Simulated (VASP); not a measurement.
**B2C: relaxation of cell and atoms with PBE**

B2C:

```
CELL_PARAMETERS angstrom
-1.29377 2.21698 -0.06408
0.10417 -0.03382 3.41504
3.75349 2.14319 0.09998
ATOMIC_POSITIONS crystal
B 0.51761 0.75704 0.50374
B 0.01158 0.73206 0.97810
B 0.47440 0.25200 0.49621
B 0.97868 0.26900 0.03456
C 0.50008 0.46188 0.14138
C 0.01765 0.52802 0.67934
```

- Program: VASP 6.6.1
- Task: relaxation of cell and atoms
- Functional: PBE
- Potentials or basis: VASP PAW PBE potentials, release 64 (B, C)
- Cutoff: 600 eV
- k mesh: 8 × 6 × 6
- Occupations: gaussian, width 0.2 eV
- Spin: no spin polarisation
- Dipole correction: no
- Further INCAR settings: ALGO = Normal; EDIFF = 1e-06; IBRION = 2; EDIFFG = -0.025; NSW = 80; ISIF = 3

```json
{
 "Relaxed volume": "6.62 Å³/atom",
 "Relaxed cell": "a = 2.624 Å, b = 3.335 Å, c = 4.542 Å, α = 89.99°, β = 89.99°, γ = 90.00°",
 "Space group after relaxing (to 0.1 Å)": "P-6m2 (No. 187)",
 "Energy gained by relaxing": "273.9 meV/atom",
 "Ionic steps": "19",
 "Pressure after relaxing": "0.0 GPa",
 "Largest force after relaxing": "0.010 eV/Å",
 "Band gap on the k mesh": "zero (bands 10 and 11 overlap by 3.61 eV)"
}
```

Forces on the atoms (eV/Å):
```
B    0.005  0.003  0.006
B    0.002 -0.004 -0.003
B   -0.010  0.000  0.001
B    0.000  0.005  0.000
C    0.003  0.004 -0.001
C    0.000 -0.008 -0.004
```

Stress tensor (GPa, compression positive):
```
 0.04 -0.09 -0.05
-0.09  0.07 -0.01
-0.05 -0.01 -0.12
```

The path:
| step | energy change (eV) | largest force (eV/Å) | pressure (GPa) | volume (Å³) |
| --- | --- | --- | --- | --- |
| 1 | 0.0000 | 5.5868 | 23.62 | 37.85 |
| 2 | 1.0710 | 11.4197 | -3.56 | 43.03 |
| 3 | -1.2910 | 1.8408 | -0.74 | 39.94 |
| 4 | -1.4979 | 1.7947 | -1.74 | 40.41 |
| 5 | -1.5512 | 0.7355 | -2.02 | 40.28 |
| 6 | -1.5845 | 1.5729 | -1.43 | 39.97 |
| 7 | -1.5979 | 0.8711 | -1.79 | 40.08 |
| 8 | -1.6262 | 0.4660 | 1.32 | 39.59 |
| 9 | -1.6276 | 0.3126 | 0.69 | 39.68 |
| 10 | -1.6388 | 0.1783 | 0.37 | 39.70 |
| 11 | -1.6402 | 0.2210 | 0.27 | 39.70 |
| 12 | -1.6427 | 0.2146 | -0.18 | 39.76 |
| 13 | -1.6428 | 0.1728 | -0.12 | 39.75 |
| 14 | -1.6429 | 0.1494 | 0.09 | 39.75 |
| 15 | -1.6434 | 0.0523 | -0.01 | 39.75 |
| 16 | -1.6436 | 0.0483 | -0.05 | 39.75 |
| 17 | -1.6436 | 0.0525 | -0.05 | 39.75 |
| 18 | -1.6437 | 0.0463 | 0.02 | 39.74 |
| 19 | -1.6437 | 0.0102 | -0.01 | 39.75 |

Final structure:
```cif
data_structure
_symmetry_space_group_name_H-M 'P 1'
_symmetry_Int_Tables_number 1
_cell_length_a 2.6242
_cell_length_b 3.3345
_cell_length_c 4.5421
_cell_angle_alpha 89.990
_cell_angle_beta 89.993
_cell_angle_gamma 90.001
_cell_volume 39.75
loop_
_atom_site_label
_atom_site_type_symbol
_atom_site_fract_x
_atom_site_fract_y
_atom_site_fract_z
_atom_site_occupancy
B1 B 0.50014 0.74511 0.49988 1
B2 B 0.00021 0.74527 0.00000 1
B3 B 0.49982 0.25472 0.50020 1
B4 B 0.99977 0.25483 0.00003 1
C1 C 0.49996 0.50004 0.16658 1
C2 C 0.00010 0.50003 0.66664 1
```

Levels at points of the mesh, in eV from the Fermi level:
```
           k point  band 7  band 8  band 9  band 10  band 11  band 12  band 13  band 14
(0.00, 0.00, 0.00)   -4.21   -3.58   -1.40    -1.39     3.29     4.09     6.21     6.22
(0.50, 0.00, 0.00)   -4.20   -4.20   -3.59    -3.59     4.78     4.78     5.85     5.85
(0.00, 0.50, 0.00)   -3.94   -0.81   -0.80     2.03     3.96     4.74     5.76     5.88
(0.50, 0.50, 0.00)   -6.78   -6.78   -3.44    -3.44    -0.10    -0.10     9.22     9.23
(0.00, 0.00, 0.50)   -5.02   -5.02   -3.40    -3.40     4.86     4.87     7.52     7.53
(0.50, 0.00, 0.50)   -4.22   -4.21   -3.58    -3.58     3.30     3.30     4.08     4.09
(0.00, 0.50, 0.50)   -2.70   -2.69   -0.58    -0.58     5.08     5.08     5.46     5.46
(0.50, 0.50, 0.50)   -5.49   -5.49   -3.93    -3.92     3.97     3.97     4.76     4.76
```

It took 5.6 min on 1 thread of AMD EPYC 9R45 96-Core Processor (Zen 5), on a shared host, peak memory 0.19 GiB.
